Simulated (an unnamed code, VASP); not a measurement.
## Ge in VASP and in the unnamed code

Contents of INCAR:

```
PREC = Accurate
ENCUT = 520
EDIFF = 1E-6
ISMEAR = 0
SIGMA = 0.1
LREAL = F
LASPH = T
NELM = 60
ALGO = Normal
ISIF = 2
LWAVE = F
LCHARG = F
LDIPOL = T
IDIPOL = 3
DIPOL = 0.5 0.5 0.377
GGA = PE
IVDW = 12
NBANDS = 36
```

The input KPOINTS:

```
Automatic mesh
0
Gamma
  9 9 1
```

POSCAR

```
Ge
1.0
    4.0226895311      0.0000000000      0.0000000000
   -2.0113447656      3.4837513255      0.0000000000
    0.0000000000      0.0000000000     18.8685220517
Ge
4
Direct
    0.3333333333      0.6666666667      0.2747571332
    0.6666666667      0.3333333333      0.2384924472
    0.0000000000      1.2222222222      0.5150653573
    0.3333333333      0.8888888889      0.4788006714
```

Input for the unnamed code:

```yaml
crystal:
  lattice:
    - [4.0226895311, 0.0, 0.0]
    - [-2.0113447656, 3.4837513255, 0.0]
    - [0.0, 0.0, 18.8685220517]
  atoms:
    - { symbol: Ge, position: [0.3333333333, 0.6666666667, 0.2747571332] }
    - { symbol: Ge, position: [0.6666666667, 0.3333333333, 0.2384924472] }
    - { symbol: Ge, position: [0.0, 1.2222222222, 0.5150653573] }
    - { symbol: Ge, position: [0.3333333333, 0.8888888889, 0.4788006714] }
basis:
  ecutwfc: 420
kpoints:
  mp_grid: { grid: [9, 9, 1] }
hamiltonian:
  xc: pbe
  pseudopotentials: { kind: paw, paw: { folder: soft_1 } }
  dispersion: d3bj
scf:
  occupations: { method: gaussian, width: 0.1 }
output:
  forces: true
  eigenvalues: true
efield:
  axis: 3
  dipole_correction: true
  ramp_width: 0.04
```

Alike in both runs: task single point; functional PBE; dispersion D3(BJ); k mesh 9 × 9 × 1; occupations gaussian, width 0.1 eV; no spin polarisation.

|  | VASP | unnamed code |
| --- | --- | --- |
| version | VASP 6.6.1 | unnamed code |
| potentials or method | VASP PAW PBE potentials, release 64 (Ge_d) | scalar-relativistic, plane waves, PAW |
| plane-wave cutoff (eV) | 520 | 420 |
| valence electrons in the cell | 56 | 56 |

```tsv
	VASP	unnamed code	unnamed code less VASP
gap on the k mesh at the Fermi level (eV)	0.20	0.20	0.000
least direct gap on the mesh (eV)	0.20	0.20	0.000
rms of the force components (eV/Å)	0.093	0.093	+0.0002
```

Atom by atom the forces differ by 0.001 eV/Å (rms over components).

Run times:

- unnamed code: 27 s of wall time on 1 thread of an Arm Neoverse V1, started by `dft run input.yaml --threads 1 --pin off --max-ram 3072MiB --backend cpu --events-out ev --progress --plain --runs-dir out`.

Each time is that of a single run on a host shared with other jobs, which can slow it. A run may also have computed things that aren't shown. The unnamed code was a development build.
